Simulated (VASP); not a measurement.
# S (P1) in VASP: a series of runs, part 2 of 2

VASP 6.6.1.

## 3. Single point, r2SCAN

POSCAR

```
S
1.0
    5.3612126934      3.0952975917      1.3949463270
   -5.3612126934      3.0952975917      1.3949463270
    0.0000000000     -6.1905951835      1.3949463269
S
6
Direct
    0.2312558031      0.1272243028      0.8779681836
    0.8785414609      0.2295649701      0.1524388430
    0.1403205523      0.9256092995      0.2499236434
    0.7013025739      0.8128495380      0.0538745267
    0.0764538567      0.7299651424      0.8473105785
    0.8952057787      0.1439623137      0.8047501647
```

INCAR.step1

```
PREC = Accurate
ENCUT = 520
ISMEAR = -1
SIGMA = 0.039
LREAL = False
LASPH = True
NELM = 60
NBANDS = 27
GGA = PE
ALGO = Normal
EDIFF = 1E-4
LWAVE = True
LCHARG = False
```

INCAR.step2

```
PREC = Accurate
ENCUT = 520
EDIFF = 1E-7
ISMEAR = -1
SIGMA = 0.039
LREAL = False
LASPH = True
NELM = 60
ALGO = Normal
ISIF = 2
LWAVE = False
LCHARG = False
METAGGA = R2SCAN
LMIXTAU = True
NBANDS = 27
ISTART = 1
```

KPOINTS

```
regular mesh
0
Gamma
  4 4 4
```

Potentials or basis: VASP PAW PBE potentials, release 64 (S).

On the command line:

```console
> cat potpaw_PBE.64/S/POTCAR > POTCAR
> cp INCAR.step1 INCAR
> mpirun -np 1 vasp_std > vasp.out
> cp INCAR.step2 INCAR
> mpirun -np 1 vasp_std > vasp.out
```

Wall time 5.6 min (1 thread of Intel Xeon 6975P-C (Granite Rapids), shared host); peak memory 0.38 GiB.

Results (log left out):

```
Free energy            : -47.5077 eV
Pressure               : 0.1 GPa
Largest force          : 1.029 eV/Å
Band gap on the k mesh : 1.58 eV
```

Forces on the atoms (eV/Å):
```
S    0.272 -0.872  0.474
S   -0.040  0.635  0.511
S    0.201 -0.045 -0.406
S    0.453  0.179  0.209
S   -0.805  0.120  0.213
S   -0.080 -0.018 -1.001
```

Stress tensor (GPa, compression positive):
```
 0.19 -1.29  0.40
-1.29 -1.12 -0.48
 0.40 -0.48  1.28
```

Levels at points of the mesh, in eV from the valence-band top:
```tsv
k point	band 16	band 17	band 18	band 19	band 20	band 21
(0.00, 0.00, 0.00)	-1.34	-1.04	-0.49	2.01	2.15	3.22
(0.50, 0.00, 0.00)	-1.46	-1.03	-0.36	2.31	2.42	3.25
(0.00, 0.50, 0.00)	-1.53	-0.84	-0.17	2.10	2.79	2.95
(0.00, 0.00, 0.50)	-1.48	-0.95	-0.23	2.06	2.46	2.82
(0.50, 0.50, 0.00)	-1.56	-1.25	-0.63	1.94	2.71	3.09
(0.50, 0.00, 0.50)	-1.66	-1.11	-0.61	2.05	2.53	3.12
(0.00, 0.50, 0.50)	-1.36	-1.17	-0.64	1.76	2.73	3.10
(0.50, 0.50, 0.50)	-1.81	-1.38	0.00	1.58	2.06	3.06
```

Caveat: the atoms stand as in a frame of molecular dynamics; the PAW data sets were made with another functional, which shifts forces and pressure a little. A k mesh can miss the band edges.

## 4. Single point, r2SCAN

POSCAR

```
S
1.0
    5.3612126934      3.0952975917      1.3949463270
   -5.3612126934      3.0952975917      1.3949463270
    0.0000000000     -6.1905951835      1.3949463269
S
6
Direct
    0.2333506894      0.1327120782      0.8945678144
    0.8627455657      0.2275551350      0.1413696272
    0.1416892983      0.9242728741      0.2513322385
    0.6997240483      0.8083201875      0.0484271193
    0.0699007555      0.7280926986      0.8322972289
    0.8910592174      0.1346016337      0.7965734176
```

INCAR.step1 is that of step 3.

INCAR.step2 is that of step 3.

KPOINTS is that of step 3.

On the command line:

```console
> cat potpaw_PBE.64/S/POTCAR > POTCAR
> cp INCAR.step1 INCAR
> mpirun -np 1 vasp_std > vasp.out
> cp INCAR.step2 INCAR
> mpirun -np 1 vasp_std > vasp.out
```

Run time: 5.2 min. Hardware: 1 thread of Intel Xeon 6975P-C (Granite Rapids), shared host; peak memory 0.37 GiB.

It converged, with:

```yaml
Free_energy: -47.5460 eV
Pressure: -0.1 GPa
Largest_force: 1.331 eV/Å
Band_gap_on_the_k_mesh: 1.65 eV
```

Forces on the atoms (eV/Å):
```
S    0.479 -0.188  0.765
S    0.586  0.490  0.215
S   -0.051  0.240 -0.863
S    0.282  0.415  0.606
S   -0.511 -0.702  0.321
S   -0.786 -0.255 -1.044
```

Stress tensor (GPa, compression positive):
```
 0.32 -1.35  0.84
-1.35 -1.37  0.33
 0.84  0.33  0.75
```

Levels at points of the mesh, in eV from the valence-band top:
| k point | band 15 | band 16 | band 17 | band 18 | band 19 | band 20 | band 21 | band 22 |
| --- | --- | --- | --- | --- | --- | --- | --- | --- |
| (0.00, 0.00, 0.00) | -1.62 | -1.26 | -1.09 | -0.53 | 2.06 | 2.36 | 3.22 | 3.32 |
| (0.50, 0.00, 0.00) | -1.78 | -1.39 | -0.98 | -0.37 | 2.28 | 2.79 | 3.14 | 3.67 |
| (0.00, 0.50, 0.00) | -1.82 | -1.54 | -0.79 | -0.13 | 2.24 | 2.66 | 3.25 | 3.63 |
| (0.00, 0.00, 0.50) | -1.58 | -1.44 | -0.90 | -0.25 | 2.25 | 2.51 | 2.81 | 3.73 |
| (0.50, 0.50, 0.00) | -1.63 | -1.51 | -1.20 | -0.62 | 2.21 | 2.58 | 2.97 | 3.41 |
| (0.50, 0.00, 0.50) | -1.69 | -1.59 | -1.03 | -0.70 | 2.17 | 2.79 | 3.05 | 3.24 |
| (0.00, 0.50, 0.50) | -1.63 | -1.42 | -1.14 | -0.70 | 1.74 | 2.77 | 3.22 | 3.55 |
| (0.50, 0.50, 0.50) | -1.92 | -1.71 | -1.34 | 0.00 | 1.65 | 2.16 | 3.02 | 4.34 |

Caveat: the atoms stand as in a frame of molecular dynamics; the PAW data sets were made with another functional, which shifts forces and pressure a little.

## 5. Overview

| cell | gap on the mesh (eV) | pressure (GPa) | largest force (eV/Å) |
| --- | --- | --- | --- |
| as given, atomic positions A | 1.87 | -0.4 | 0.77 |
| as given, atomic positions B | 1.58 | 0.1 | 1.03 |
| as given, atomic positions C | 1.65 | -0.1 | 1.33 |

Alike in all rows: task single point; level r2SCAN; potentials or basis VASP PAW PBE potentials, release 64 (S); no spin polarisation; k mesh 4 × 4 × 4; cutoff (eV) 520; smearing fermi-dirac 0.039 eV.

Caveats: the atoms stand as in a frame of molecular dynamics; the PAW data sets were made with another functional, which shifts forces and pressure a little.

Total energies depend on the potentials used, so only differences within one code and one set of settings carry meaning.
